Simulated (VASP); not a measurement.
Write the native input for VASP 6.6.1 that does the following.

```
Task                   : single point
Functional             : PBE
Dispersion             : D3(BJ)
Potentials or basis    : VASP PAW PBE potentials, release 64 (H)
Cutoff                 : 520 eV
k mesh                 : 1 × 1 × 1
Occupations            : fermi-dirac, width 0.02 eV
Spin                   : no spin polarisation
Dipole correction      : no
Further INCAR settings : LREAL = Auto; ALGO = Normal; EDIFF = 1e-07; NBANDS = 22
```

The structure of H lies in POSCAR:

```
H
1.0
    6.2144650000      0.0000000000      0.0000000000
    0.0000000000      6.2144650000      0.0000000000
    0.0000000000      0.0000000000      6.2144650000
H
16
Direct
    0.7453256234      2.8486764347      0.9850888210
    1.1015590240     -1.5815520725     -0.0514766758
   -0.9990884171     -0.7903174288      3.9735842104
   19.4169892340    -15.8427153424    -49.7617091737
  -43.3123848956     39.3040591588     37.4911275548
   30.3495473866    -18.1801973299     13.1582847437
  -74.8638539279    -35.2061842814      8.2417875071
   76.2860037027     35.5468089369     -6.9598911572
    0.2648981047      1.9296431793      0.9716202441
    2.1234329906     -3.4640310952     -2.9498436309
    0.8077284207      0.6821987090      0.6969224221
    0.9625768268      1.0138764962      0.4680692546
    0.5084588939     -0.0229947389      0.4899214977
   -0.6566615147     -0.5324352137      0.1240653862
   -1.4327057921     -1.6043376220      2.1924654817
   -1.3757901927      4.4403017798     -2.2098764737
```

The input as run:

INCAR

```
  PREC = Accurate
  ENCUT = 520
  EDIFF = 1E-7
  ISMEAR = -1
  SIGMA = 0.02
  LREAL = Auto
  LASPH = T
  NELM = 80
  ALGO = Normal
  ISIF = 2
  LWAVE = F
  LCHARG = T
  GGA = PE
  IVDW = 12
  LELF = T
  LVHAR = T
  NBANDS = 22
```

KPOINTS

```
Automatic mesh
0
Gamma
  1 1 1
```

Potentials or basis: VASP PAW PBE potentials, release 64 (H).

Launch:

```console
$ cat potpaw_PBE.64/H/POTCAR > POTCAR
$ mpirun -np 1 vasp_gam > vasp.out
```

Results of the run:

```yaml
Pressure: -6.4 GPa
Largest_force: 3.940 eV/Å
Band_gap_on_the_k_mesh: 0.49 eV
Dispersion_energy_per_atom: -0.032 eV
```

Caveat: the k points lie up to 1.01 Å⁻¹ apart.

Run time: 23 s on 1 thread of Intel(R) Xeon(R) Platinum 8259CL CPU @ 2.50GHz (Skylake/Cascade Lake), with other jobs on the host, peak memory 0.28 GiB.
